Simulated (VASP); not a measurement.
# W5C (P4/mmm) in VASP: single point with PBE

Aim: the single point of W5C with PBE.

Program: VASP 6.6.1. These are calculated values, not measurements. Logs are shortened: lines on timing, memory, paths and dates and some standing lists are left out, and cuts for length are marked.

## Step 1: The cell of the first run

Symmetry: P4/mmm, No. 123, tetragonal system. Conventional cell: a = 5.760 Å, b = 5.760 Å, c = 2.957 Å, α = 90.00°, β = 90.00°, γ = 90.00°. W (site symmetry m2m) has 2 C at 2.37 Å and 8 W at 2.62 to 3.14 Å within 3.2 Å. W (site symmetry 4/mmm) has 10 W at 2.67 to 2.96 Å within 3.5 Å. Within 3.1 Å of C (site symmetry 4/mmm) lie 8 W at 2.37 Å and 2 C at 2.96 Å.

The cell was generated, and may not be a known phase.

## Step 2: Single point, PBE

INCAR reads:

```
SYSTEM = W5C
ALGO = Normal
EDIFF = 1E-6
ENCUT = 600
GGA = PE
GGA_COMPAT = .False.
ISIF = 2
ISMEAR = 0
LASPH = .True.
LCHARG = .False.
LREAL = .False.
LWAVE = .False.
NBANDS = 46
NELM = 120
PREC = Accurate
SIGMA = 0.2
```

KPOINTS reads:

```
k-points
0
Gamma
  3 3 5
  0 0 0
```

POSCAR reads:

```
W5C
1.0
    5.7597470507      0.0000000000      0.0000000000
    0.0000000000      5.7597470507      0.0000000000
    0.0000000000      0.0000000000      2.9568854007
W C
5 1
Direct
    0.7728704709      0.7728704709      0.0000000000
    0.2271295291      0.2271295291      0.0000000000
    0.7728704709      0.2271295291      0.0000000000
    0.2271295291      0.7728704709      0.0000000000
    0.5000000000      0.5000000000      0.5000000000
    0.0000000000      0.0000000000      0.5000000000
```

Potentials or basis: VASP PAW PBE potentials, release 64 (W_sv, C).

Run with:

```
> cat potpaw_PBE.64/W_sv/POTCAR potpaw_PBE.64/C/POTCAR > POTCAR
> mpirun -np 1 vasp_std > vasp.out
```

OUTCAR:

```text
SYSTEM = W5C
   EDIFF = 1E-6
   ENCUT = 600
   GGA = PE
   ISIF = 2
   ISMEAR = 0
   LASPH = .True.
   LREAL = .False.
   NELM = 120
   PREC = Accurate

 ion  position               nearest neighbor table
   1  0.773  0.773  0.000-   6 2.37   6 2.37   3 2.62   4 2.62   5 2.67   5 2.67   3 3.14   4 3.14

   2  0.227  0.227  0.000-   6 2.37   6 2.37   3 2.62   4 2.62   5 2.67   5 2.67   3 3.14   4 3.14

   3  0.773  0.227  0.000-   6 2.37   6 2.37   1 2.62   2 2.62   5 2.67   5 2.67   1 3.14   2 3.14

   4  0.227  0.773  0.000-   6 2.37   6 2.37   1 2.62   2 2.62   5 2.67   5 2.67   1 3.14   2 3.14

   5  0.500  0.500  0.500-   1 2.67   2 2.67   3 2.67   4 2.67   1 2.67   2 2.67   3 2.67   4 2.67

   6  0.000  0.000  0.500-   1 2.37   2 2.37   3 2.37   4 2.37   1 2.37   2 2.37   3 2.37   4 2.37

  LATTYP: Found a simple tetragonal cell.
 ALAT       =     5.7597470507
 C/A-ratio  =     0.5133707044

  Lattice vectors:

 A1 = (   5.7597470507,   0.0000000000,   0.0000000000)
 A2 = (   0.0000000000,   5.7597470507,   0.0000000000)
 A3 = (   0.0000000000,   0.0000000000,   2.9568854007)

Analysis of symmetry for initial positions (statically):
=====================================================================
 Subroutine PRICEL returns:
 Original cell was already a primitive cell.

 Routine SETGRP: Setting up the symmetry group for a
 simple tetragonal supercell.

 Subroutine GETGRP returns: Found 16 space group operations
 (whereof 16 operations were pure point group operations)
 out of a pool of 16 trial point group operations.

The static configuration has the point symmetry D_4h.

Analysis of symmetry for dynamics (positions and initial velocities):
=====================================================================
 Subroutine PRICEL returns:
 Original cell was already a primitive cell.

 Routine SETGRP: Setting up the symmetry group for a
 simple tetragonal supercell.

 Subroutine GETGRP returns: Found 16 space group operations
 (whereof 16 operations were pure point group operations)
 out of a pool of 16 trial point group operations.

The dynamic configuration has the point symmetry D_4h.

 Subroutine INISYM returns: Found 16 space group operations
 (whereof 16 operations are pure point group operations),
[... 86 lines left out ...]
   ENCUT  =  600.0 eV  44.10 Ry    6.64 a.u.  11.50 11.50  5.91*2*pi/ulx,y,z
   NELM   =    120;   NELMIN=  2; NELMDL= -5     # of ELM steps
   EDIFF  = 0.1E-05   stopping-criterion for ELM
   LREAL  =      F    real-space projection
   EDIFFG = 0.1E-04   stopping-criterion for IOM
   NSW    =      0    number of steps for IOM
   IBRION =     -1    ionic relax: 0-MD 1-quasi-New 2-CG
   NFREE  =      0    steps in history (QN), initial steepest desc. (CG)
   ISIF   =      2    stress and relaxation
   ISYM   =      2    0-nonsym 1-usesym 2-fastsym
   POTIM  = 0.5000    time-step for ionic-motion
   TEBEG  =    0.0;   TEEND  =   0.0 temperature during run
   PSTRESS=    0.0 pullay stress
   NELECT =      74.0000    total number of electrons
   NUPDOWN=      -1.0000    fix difference up-down
   EMIN   =  10.00;   EMAX   =-10.00  energy-range for DOS
   EFERMI =   0.00;   METHOD = LEGACY
   ISMEAR =     0;   SIGMA  =   0.20  broadening in eV -4-tet -1-fermi 0-gaus
   EFERMI_NEDOS =   21; number of points for ismear=-14 and -15
   IALGO  =     38    algorithm
   IMIX   =      4    mixing-type and parameters
     AMIX     =   0.40;   BMIX     =  1.00
     AMIX_MAG =   1.60;   BMIX_MAG =  1.00
  volume/ion in A,a.u.               =      16.35       110.33
  Fermi-wavevector in a.u.,A,eV,Ry     =   1.490293  2.816245 30.218171  2.220973
  Thomas-Fermi vector in A             =   2.603093
   LORBIT       =      0    0 simple, 1 ext, 2 COOP (PROOUT), +10 PAW based schemes
   GGA     = PE    functional components
   LHFCALC =     F    Hartree Fock is set to
   AEXX    =    0.0000 exact exchange contribution
   IVDW    =     0    specifies the selected vdW correction
   LEPSILON=     F    determine dielectric tensor
   LRPA    =     F    only Hartree local field effects (RPA)
 non-spin polarized calculation
 Gauss-broadening in eV      SIGMA  =   0.20
  energy-cutoff  :      600.00
  volume of cell :       98.09
 maximum number of plane-waves:      3308
 NGX is ok and might be reduce to    48

 number of electron      74.0000002 magnetization

 Free energy of the ion-electron system (eV)
  ---------------------------------------------------
  ext. energy  EPLUGINS =         0.00000000
  ---------------------------------------------------
  free energy    TOTEN  =       -67.09650994 eV

  energy without entropy =      -66.99451542  energy(sigma->0) =      -67.04551268

 E-fermi :   9.1778     XC(G=0): -12.6443

 val. band max:        9.1554862677   @ k =   0.3333   0.0000   0.0000
 cond. band min:       9.1848286163   @ k =   0.0000   0.0000   0.0000
 fundamental gap:      0.0293423486
 Fermi energy:         9.1777896916

 k-point     1 :       0.0000    0.0000    0.0000
  band No.  band energies     occupation
      1     -64.9304      2.00000
      2     -64.8665      2.00000
      3     -64.8665      2.00000
      4     -64.8102      2.00000
      5     -64.0083      2.00000
      6     -29.6055      2.00000
[... 430 lines left out ...]
     45      12.4549      0.00000
     46      12.5210      0.00000

------------------------ aborting loop because EDIFF is reached ----------------------------------------

  FORCE on cell =-STRESS in cart. coord.  units (eV):
  Direction    XX          YY          ZZ          XY          YZ          ZX
  --------------------------------------------------------------------------------------
  -------------------------------------------------------------------------------------
  Total        0.5264999      0.5264999      0.0876799      0.0000000      0.0000000     -0.0000000
  in kB        8.5993889      8.5993889      1.4320872      0.0000000      0.0000000     -0.0000000
  external PRESSURE =       6.2102883 kB  Pullay stress =       0.0000000 kB

 VOLUME and BASIS-vectors are now :
 -----------------------------------------------------------------------------
  energy-cutoff  :      600.00
  volume of cell :       98.09
      direct lattice vectors                 reciprocal lattice vectors
     5.759747051  0.000000000  0.000000000     0.173618736  0.000000000  0.000000000
     0.000000000  5.759747051  0.000000000     0.000000000  0.173618736  0.000000000
     0.000000000  0.000000000  2.956885401     0.000000000  0.000000000  0.338193695

 POSITION                                       TOTAL-FORCE (eV/Angst)
 -----------------------------------------------------------------------------------
      4.45154      4.45154      0.00000        -0.034728     -0.034728      0.000000
      1.30821      1.30821      0.00000         0.034728      0.034728      0.000000
      4.45154      1.30821      0.00000        -0.034728      0.034728      0.000000
      1.30821      4.45154      0.00000         0.034728     -0.034728     -0.000000
      2.87987      2.87987      1.47844         0.000000      0.000000      0.000000
      0.00000      0.00000      1.47844         0.000000      0.000000      0.000000
 -----------------------------------------------------------------------------------
    total drift:                                0.000000      0.000000      0.000000

  FREE ENERGIE OF THE ION-ELECTRON SYSTEM (eV)
  ---------------------------------------------------
  free  energy   TOTEN  =       -67.0965099385 eV

  energy  without entropy=      -66.9945154216  energy(sigma->0) =      -67.04551268
```

stdout:

```text
POSCAR found type information on POSCAR W C
 POSCAR found :  2 types and       6 ions
 scaLAPACK will be used
 LDA part: xc-table for (Slater+PW92), standard interpolation
 POSCAR, INCAR and KPOINTS ok, starting setup
 FFT: planning ... GRIDC
 FFT: planning ... GRID_SOFT
 FFT: planning ... GRID
 WAVECAR not read
 entering main loop
```

Run time: 40 s. Hardware: 1 thread of Intel Xeon (Emerald Rapids), shared host; peak memory 0.23 GiB.

Results:

* Free energy: -67.0965 eV
* Pressure: 0.6 GPa
* Largest force: 0.049 eV/Å
* Band gap on the k mesh: zero (bands 37 and 38 overlap by 0.80 eV)

Forces in eV/Å, atoms in the order of the input:
```
W   -0.035 -0.035  0.000
W    0.035  0.035  0.000
W   -0.035  0.035  0.000
W    0.035 -0.035  0.000
W    0.000  0.000  0.000
C    0.000  0.000  0.000
```

Stress tensor (GPa, compression positive):
```
0.86 0.00 0.00
0.00 0.86 0.00
0.00 0.00 0.14
```

Caveat: the k points lie up to 0.42 Å⁻¹ apart, too coarse for converged energies and pressures of a metal; spin-orbit coupling is left out, which moves the levels of the heavy elements.

The gap in the log of VASP goes by the Fermi energy; the results here count the filled bands.